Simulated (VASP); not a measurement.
# PtS2 (R-3m) in VASP: G0W0 quasiparticle levels with PBE

Aim: the G0W0 quasiparticle levels of PtS2 with PBE.

All numbers are computed with VASP 6.6.1; they aren't measurements. Logs are shortened: lines on timing, memory, paths and dates and some standing lists are left out, and cuts for length are marked.

## 1. The cell of the first run

Symmetry: R-3m, No. 166, trigonal system. Conventional cell: a = 3.529 Å, b = 3.529 Å, c = 16.569 Å, α = 90.00°, β = 90.00°, γ = 120.00°. Within 3.2 Å of Pt (site symmetry -3m) lie 6 S at 2.39 Å. S (site symmetry 3m) has 3 Pt at 2.39 Å and 3 S at 3.21 Å within 3.3 Å.

## 2. G0W0 quasiparticle levels, PBE

File POSCAR:

```
PtS2
1.0
    1.7644429028      1.0187015849      5.5230462124
   -1.7644429028      1.0187015849      5.5230462124
    0.0000000000     -2.0374031698      5.5230462124
Pt S
1 2
Direct
    0.0000000000      0.0000000000      0.0000000000
    0.2583047870      0.2583047870      0.2583047870
    0.7416952130      0.7416952130      0.7416952130
```

File INCAR.step1:

```
PREC = Accurate
ENCUT = 500
EDIFF = 1E-8
ISMEAR = 0
SIGMA = 0.01
LREAL = F
LASPH = T
NELM = 100
ALGO = Normal
LWAVE = T
LCHARG = F
GGA = PE
```

File INCAR.step2:

```
PREC = Accurate
ENCUT = 500
EDIFF = 1E-8
ISMEAR = 0
SIGMA = 0.01
LREAL = F
LASPH = T
NELM = 1
ALGO = Exact
LWAVE = T
LCHARG = F
GGA = PE
NBANDS = 167
LOPTICS = T
ISTART = 1
```

File INCAR.step3:

```
PREC = Accurate
ENCUT = 500
EDIFF = 1E-8
ISMEAR = 0
SIGMA = 0.01
LREAL = F
LASPH = T
ALGO = EVGW0
LWAVE = F
LCHARG = F
GGA = PE
NELMGW = 1
NBANDS = 167
ENCUTGW = 60
NOMEGA = 48
PRECFOCK = Fast
ISTART = 1
NBANDSGW = 19
```

File KPOINTS:

```
Automatic mesh
0
Gamma
  4 4 4
```

Potentials or basis: VASP PAW PBE potentials, release 64 (Pt_GW, S_GW).

Command:

```console
> cat potpaw_PBE.64/Pt_GW/POTCAR potpaw_PBE.64/S_GW/POTCAR > POTCAR
> cp INCAR.step1 INCAR
> mpirun -np 1 vasp_std > vasp.out
> cp INCAR.step2 INCAR
> mpirun -np 1 vasp_std > vasp.out
> cp INCAR.step3 INCAR
> mpirun -np 1 vasp_std > vasp.out
```

OUTCAR:

```text
PREC = Accurate
   ENCUT = 500
   EDIFF = 1E-8
   ISMEAR = 0
   LREAL = F
   LASPH = T
   GGA = PE
   NELMGW = 1
   ENCUTGW = 60
   PRECFOCK = Fast
   ISTART = 1

 ion  position               nearest neighbor table
   1  0.000  0.000  0.000-   3 2.39   2 2.39   3 2.39   3 2.39   2 2.39   2 2.39
   2  0.258  0.258  0.258-   1 2.39   1 2.39   1 2.39
   3  0.742  0.742  0.742-   1 2.39   1 2.39   1 2.39

  LATTYP: Found a trigonal (rhomboedric) cell.
 ALAT       =     5.8868540954
 COS(alpha) =     0.8203287166

  Lattice vectors:

 A1 = (   1.7644429028,   1.0187015849,   5.5230462124)
 A2 = (  -1.7644429028,   1.0187015849,   5.5230462124)
 A3 = (   0.0000000000,  -2.0374031698,   5.5230462124)

Analysis of symmetry for initial positions (statically):
=====================================================================
 Subroutine PRICEL returns:
 Original cell was already a primitive cell.

 Routine SETGRP: Setting up the symmetry group for a
 trigonal (rhombohedral) supercell.

 Subroutine GETGRP returns: Found 12 space group operations
 (whereof 12 operations were pure point group operations)
 out of a pool of 12 trial point group operations.

The static configuration has the point symmetry D_3d.

Analysis of symmetry for dynamics (positions and initial velocities):
=====================================================================
 Subroutine PRICEL returns:
 Original cell was already a primitive cell.

 Routine SETGRP: Setting up the symmetry group for a
 trigonal (rhombohedral) supercell.

 Subroutine GETGRP returns: Found 12 space group operations
 (whereof 12 operations were pure point group operations)
 out of a pool of 12 trial point group operations.

The dynamic configuration has the point symmetry D_3d.

 Subroutine INISYM returns: Found 12 space group operations
 (whereof 12 operations are pure point group operations),
 and found     1 'primitive' translations

----------------------------------------------------------------------------------------

                                     Primitive cell

  volume of cell :      59.5641

  direct lattice vectors                    reciprocal lattice vectors
     1.764442903  1.018701585  5.523046212     0.283375562  0.163606957  0.060353168
    -1.764442903  1.018701585  5.523046212    -0.283375562  0.163606957  0.060353168
     0.000000000 -2.037403170  5.523046212     0.000000000 -0.327213915  0.060353168

  length of vectors
     5.886854095  5.886854095  5.886854095     0.332733303  0.332733303  0.332733303

  position of ions in fractional coordinates (direct lattice)
     0.000000000  0.000000000  0.000000000
     0.258304787  0.258304787  0.258304787
     0.741695213  0.741695213  0.741695213

  ion indices of the primitive-cell ions
   primitive index   ion index
                 1           1
                 2           2
                 3           3

----------------------------------------------------------------------------------------

 KPOINTS: Automatic mesh

Automatic generation of k-mesh.
 Grid dimensions read from file:
 generate k-points for:    4    4    4

 Generating k-lattice:

  Cartesian coordinates                     Fractional coordinates (reciprocal lattice)
     0.070843891  0.040901739  0.015088292     0.250000000  0.000000000  0.000000000
    -0.070843891  0.040901739  0.015088292     0.000000000  0.250000000  0.000000000
     0.000000000 -0.081803479  0.015088292     0.000000000  0.000000000  0.250000000

  Length of vectors
     0.083183326  0.083183326  0.083183326

  Shift w.r.t. Gamma in fractional coordinates (k-lattice)
     0.000000000  0.000000000  0.000000000

 Subroutine IBZKPT returns following result:
 ===========================================

 Found     13 irreducible k-points:

 Following reciprocal coordinates:
            Coordinates               Weight
  0.000000  0.000000  0.000000      1.000000
  0.250000 -0.000000 -0.000000      6.000000
  0.500000 -0.000000 -0.000000      3.000000
  0.250000  0.250000 -0.000000      6.000000
  0.500000  0.250000 -0.000000     12.000000
 -0.250000  0.250000  0.000000      6.000000
  0.500000  0.500000 -0.000000      3.000000
  0.250000  0.250000  0.250000      2.000000
  0.500000  0.250000  0.250000      6.000000
 -0.250000  0.250000  0.250000      6.000000
  0.500000  0.500000  0.250000      6.000000
 -0.250000  0.500000  0.250000      6.000000
  0.500000  0.500000  0.500000      1.000000
   k-points           NKPTS =     13   k-points in BZ     NKDIM =     64   number of bands    NBANDS=    167
   number of dos      NEDOS =    301   number of ions     NIONS =      3
   total plane-waves  NPLWV = 110592
   dimension x,y,z NGX =    48 NGY =   48 NGZ =   48
   dimension x,y,z NGXF=    96 NGYF=   96 NGZF=   96
   ions per type =               1   2
   NGX,Y,Z   is equivalent  to a cutoff of  13.56, 13.56, 13.56 a.u.
   NGXF,Y,Z  is equivalent  to a cutoff of  27.11, 27.11, 27.11 a.u.
 SYSTEM =  unknown system
   PREC   = accura    normal or accurate (medium, high low for compatibility)
   ISTART =      1    job   : 0-new  1-cont  2-samecut
   ICHARG =      0    charge: 1-file 2-atom 10-const
   ISPIN  =      1    spin polarized calculation?
   LNONCOLLINEAR =      F non collinear calculations
   LSORBIT =      F    spin-orbit coupling
   LASPH  =      T    aspherical Exc in radial PAW
   ENCUT  =  500.0 eV  36.75 Ry    6.06 a.u.  10.73 10.73 10.73*2*pi/ulx,y,z
   NELM   =     60;   NELMIN=  2; NELMDL=  0     # of ELM steps
   EDIFF  = 0.1E-07   stopping-criterion for ELM
   LREAL  =      F    real-space projection
   EDIFFG = 0.1E-06   stopping-criterion for IOM
   NSW    =      0    number of steps for IOM
   IBRION =     -1    ionic relax: 0-MD 1-quasi-New 2-CG
   NFREE  =      0    steps in history (QN), initial steepest desc. (CG)
   ISIF   =      0    stress and relaxation
   ISYM   =      3    0-nonsym 1-usesym 2-fastsym
   POTIM  = 0.5000    time-step for ionic-motion
   TEBEG  =    0.0;   TEEND  =   0.0 temperature during run
   PSTRESS=    0.0 pullay stress
   NELECT =      22.0000    total number of electrons
   NUPDOWN=      -1.0000    fix difference up-down
   EMIN   =  10.00;   EMAX   =-10.00  energy-range for DOS
   EFERMI =   0.00;   METHOD = LEGACY
   ISMEAR =     0;   SIGMA  =   0.01  broadening in eV -4-tet -1-fermi 0-gaus
   EFERMI_NEDOS =   21; number of points for ismear=-14 and -15
   IALGO  =     38    algorithm
   IMIX   =      4    mixing-type and parameters
     AMIX     =   0.40;   BMIX     =  1.00
     AMIX_MAG =   1.60;   BMIX_MAG =  1.00
  volume/ion in A,a.u.               =      19.85       133.99
  Fermi-wavevector in a.u.,A,eV,Ry     =   1.174593  2.219660 18.771545  1.379670
  Thomas-Fermi vector in A             =   2.310988
   LORBIT       =      0    0 simple, 1 ext, 2 COOP (PROOUT), +10 PAW based schemes
   GGA     = PE    functional components
   LHFCALC =     T    Hartree Fock is set to
   PRECFOCK=fast      Normal, Fast or Accurate (Low or Medium for compatibility)
   ENCUT4O =  -1.0   cutoff for four orbital integrals eV
   NKREDX  =     1    reduce k-point grid by
   NKREDY  =     1    reduce k-point grid by
   NKREDZ  =     1    reduce k-point grid by
   AEXX    =    1.0000 exact exchange contribution
   HFSCREEN=    0.0000 screening length (either q_TF or 0.3 A-1)
   HFSCREENC=   0.0000 screening length for correlation (either q_TF or 0.3 A-1)
   ENCUTFOCK=  -1.0 apply spherical cutoff to Coloumb kernel
   IVDW    =     0    specifies the selected vdW correction
   LEPSILON=     F    determine dielectric tensor
   LRPA    =     F    only Hartree local field effects (RPA)
   LRPAFORCE           =     F    calculate RPA forces
   ENCUTGW             =  60.0    cutoff for response function in eV
   ENCUTGWSOFT         =  48.0    soft cutoff for Coulomb kernel in GW response function in eV
   ENCUTLF             =  -1.0    cutoff for local field effects
   NELMGW              =     1    number of iterations in solving QP/BSE equation
   NELMHF              =     1    number of iterations in the inner HF iteration
   NKREDLFX            =     1    NKREDLFY  =   1   NKREDLFZ  =   1
 non-spin polarized calculation
 Gauss-broadening in eV      SIGMA  =   0.01
  energy-cutoff  :      500.00
  volume of cell :       59.56
 maximum number of plane-waves:      1532
 NGX is ok and might be reduce to    48
  NGX = 24; NGY = 24; NGZ = 24
   NGX = 21   NGY = 21   NGZ = 21
 maximum number of plane-waves:        66
 NGX is ok and might be reduce to    18

 QP shifts <psi_nk| G(iteration)W_0 |psi_nk>: iteration 1
 for sc-GW calculations column KS-energies equals QP-energies in previous step
 and V_xc(KS)=  KS-energies - (<T + V_ion + V_H > + <T+V_H+V_ion>^1  + <V_x>^1)

 k-point   1 :       0.0000    0.0000    0.0000
  band No.  KS-energies  QP-energies   sigma(KS)   V_xc(KS)     V^pw_x(r,r')   Z            occupation Imag(sigma)

      1      -9.3234      -9.1970     -12.8883     -13.0858     -21.2785       0.6403       2.0000       1.4629
      2      -6.8109      -6.8206     -13.8278     -13.8132     -21.1307       0.6645       2.0000       1.0425
      3      -0.9091      -1.3006     -12.4486     -11.8996     -17.4654       0.7132       2.0000       0.7200
      4      -0.7174      -1.0161     -13.4677     -13.0486     -17.7080       0.7128       2.0000       0.4424
      5      -0.7174      -1.0161     -13.4677     -13.0486     -17.7080       0.7128       2.0000       0.4424
      6       1.9635       1.4858     -13.5566     -12.8836     -18.0073       0.7098       2.0000       0.2783
[... 11 lines left out ...]
     18      16.6940      17.1232     -10.4325     -10.9854      -4.8767       0.7762       0.0000      -0.4462
     19      17.1495      17.5715     -10.6476     -11.2017      -5.2027       0.7617       0.0000      -0.4006

 k-point   2 :       0.2500   -0.0000   -0.0000
  band No.  KS-energies  QP-energies   sigma(KS)   V_xc(KS)     V^pw_x(r,r')   Z            occupation Imag(sigma)

      1      -8.5824      -8.5307     -13.1876     -13.2691     -21.1955       0.6342       2.0000       1.2696
      2      -7.0342      -7.0146     -13.8362     -13.8660     -21.2701       0.6570       2.0000       1.0268
      3      -0.6159      -0.9965     -12.9121     -12.3875     -17.4906       0.7255       2.0000       0.5737
      4      -0.3447      -0.6324     -13.5056     -13.1048     -17.5213       0.7177       2.0000       0.4205
      5       0.0540      -0.3102     -12.9290     -12.4294     -17.3605       0.7290       2.0000       0.5226
      6       0.7178       0.3704     -13.1739     -12.6960     -17.2004       0.7269       2.0000       0.3823
[... 11 lines left out ...]
     18      15.4442      16.0800     -11.0653     -11.8821      -5.5918       0.7784       0.0000      -0.4814
     19      15.7642      16.0028      -9.6546      -9.9636      -4.3104       0.7724       0.0000      -0.3381
[... 211 lines left out ...]
      1      -7.4999      -7.4863     -13.7047     -13.7255     -21.2502       0.6520       2.0000       1.0545
      2      -7.3210      -7.2850     -13.7573     -13.8132     -21.3428       0.6438       2.0000       1.0509
      3      -0.8183      -1.1435     -12.9353     -12.4889     -17.2775       0.7285       2.0000       0.5570
      4      -0.4300      -0.8854     -12.6141     -11.9813     -17.0534       0.7198       2.0000       0.4895
      5       0.2364      -0.0436     -13.2292     -12.8483     -17.0343       0.7351       2.0000       0.4398
      6       0.8547       0.5649     -13.1762     -12.7821     -16.9227       0.7352       2.0000       0.4261
[... 11 lines left out ...]
     18      15.7891      16.3333     -10.9742     -11.6733      -5.5224       0.7784       0.0000      -0.3811
     19      15.9520      16.4885     -10.8344     -11.5268      -5.3033       0.7748       0.0000      -0.4408

 k-point  13 :       0.5000    0.5000    0.5000
  band No.  KS-energies  QP-energies   sigma(KS)   V_xc(KS)     V^pw_x(r,r')   Z            occupation Imag(sigma)

      1      -9.1478      -9.0331     -13.0343     -13.2135     -21.2983       0.6398       2.0000       1.3597
      2      -7.2099      -7.2406     -13.4754     -13.4285     -20.9821       0.6557       2.0000       1.1802
      3      -0.7006      -0.9998     -13.4736     -13.0557     -17.7134       0.7160       2.0000       0.4406
      4      -0.7006      -0.9998     -13.4736     -13.0557     -17.7134       0.7160       2.0000       0.4406
      5      -0.0187      -0.3697     -13.1322     -12.6400     -18.0501       0.7131       2.0000       0.5361
      6       1.9671       1.4899     -13.5559     -12.8863     -17.9907       0.7127       2.0000       0.2768
[... 11 lines left out ...]
     18      14.8945      14.9655      -9.1196      -9.2104      -4.1737       0.7822       0.0000      -0.2808
     19      17.8769      18.2870     -10.7160     -11.2558      -5.0036       0.7598       0.0000      -0.4835
```

Run time: 21 min. Hardware: 1 thread of Intel Xeon Platinum 8259CL at 2.50GHz (Skylake/Cascade Lake), shared host; peak memory 0.89 GiB.

Results:

* Quasiparticle gap: 1.48 eV
* Least direct quasiparticle gap: 1.73 eV
* Band gap of the starting levels on the mesh: 1.16 eV
* Least direct gap of the starting levels on the mesh: 1.21 eV

Caveat: the k points lie up to 0.52 Å⁻¹ apart; bands, screening cutoff and mesh are small and nothing is extrapolated, so the quasiparticle values aren't converged; spin-orbit coupling is left out, which moves the levels of the heavy elements.
